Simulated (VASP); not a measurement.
A run of VASP 6.6.1 is set up as follows.

File INCAR:

```
SYSTEM = Al16H
ALGO     = Normal         ! electronic algorithm
EDIFF    = 1E-6           ! SCF threshold, eV
ENCUT    = 400            ! plane-wave cutoff, eV
GGA      = PS             ! functional
GGA_COMPAT= .False.      
ISIF     = 2              ! what is computed and relaxed
ISMEAR   = -1             ! smearing method
LASPH    = .True.         ! aspherical terms in the spheres
LCHARG   = .True.         ! write CHGCAR
LELF     = .True.         ! ELF
LREAL    = .False.        ! projectors in reciprocal space
LVHAR    = .True.       
LWAVE    = .False.        ! write WAVECAR
NBANDS   = 38             ! bands
NELM     = 120            ! most SCF steps
NELMDL   = -8           
PREC     = Accurate       ! precision mode
SIGMA    = 0.05           ! smearing width, eV
```

KPOINTS

```
k-points
0
Gamma
  3 3 1
  0 0 0
```

File POSCAR:

```
Al16H
1.0
    5.7275650000      0.0000000000      0.0000000000
    2.8637820000      4.9602170000      0.0000000000
    0.0000000000      0.0000000000     18.0148060000
Al H
16 1
Direct
    0.0000000000      0.0000000000      0.0555098956
    0.5000030554      0.0000000000      0.0555098956
    0.0000024282      0.4999982864      0.0555098956
    0.5000054836      0.4999982864      0.0555098956
    0.1266905439      0.1464048851      0.1807679750
    0.6804073901      0.1140877506      0.1855640299
    0.1746650801      0.6092273786      0.1831993084
    0.6488726782      0.6487014580      0.1834935108
   -0.1650385528      0.3194618300      0.3200478540
    0.3191019097      0.3086558511      0.3248605619
   -0.1548406460      0.7962756468      0.3252269272
    0.2820765375      0.8478258108      0.3150686163
    0.0240374572     -0.0395547211      0.4917621650
    0.4839666699     -0.0274987969      0.4418698708
   -0.0038923424      0.5090099889      0.4597773631
    0.5332426891      0.4441741158      0.4501852532
    0.0828713813     -0.0114712723      0.5858902949
```

Potentials or basis: VASP PAW PBE potentials, release 64 (Al, H).

The run is started by

```sh
$ cat potpaw_PBE.64/Al/POTCAR potpaw_PBE.64/H/POTCAR > POTCAR
$ mpirun -np 1 vasp_std > vasp.out
```

Q: Estimate the largest force.

A: 1.094 eV/Å.

Q: Predict the band gap on the k mesh.

A: Zero (an odd number of electrons rules out a gap without spin polarisation).

Forces on the atoms (eV/Å):
```
Al  -0.151 -0.200 -0.221
Al  -0.160  0.017  0.139
Al  -0.125 -0.069 -0.035
Al  -0.091 -0.109  0.060
Al   0.665 -0.148  0.408
Al  -0.247  0.219  0.321
Al   0.133  0.351  0.402
Al   0.027  0.043  0.404
Al  -0.604  0.138 -0.069
Al   0.530  0.266 -0.407
Al  -0.199  0.444 -0.348
Al   0.317 -0.822  0.014
Al   0.329  0.317  0.657
Al   0.110  0.011  0.251
Al  -0.060 -0.528 -0.315
Al  -0.129  0.159 -0.228
H   -0.345 -0.088 -1.035
```

Caveat: the k points lie up to 0.42 Å⁻¹ apart, too coarse for converged energies and pressures of a metal; there is no dipole correction, which matters where the two faces differ; the PAW data sets were made with another functional, which shifts forces and pressure a little.

Timing: the PBEsol single point behind this (17 atoms in its input) took 2.8 min of wall time on one MPI rank of Intel Xeon 8481C. The host was shared with other jobs, which can slow a run.
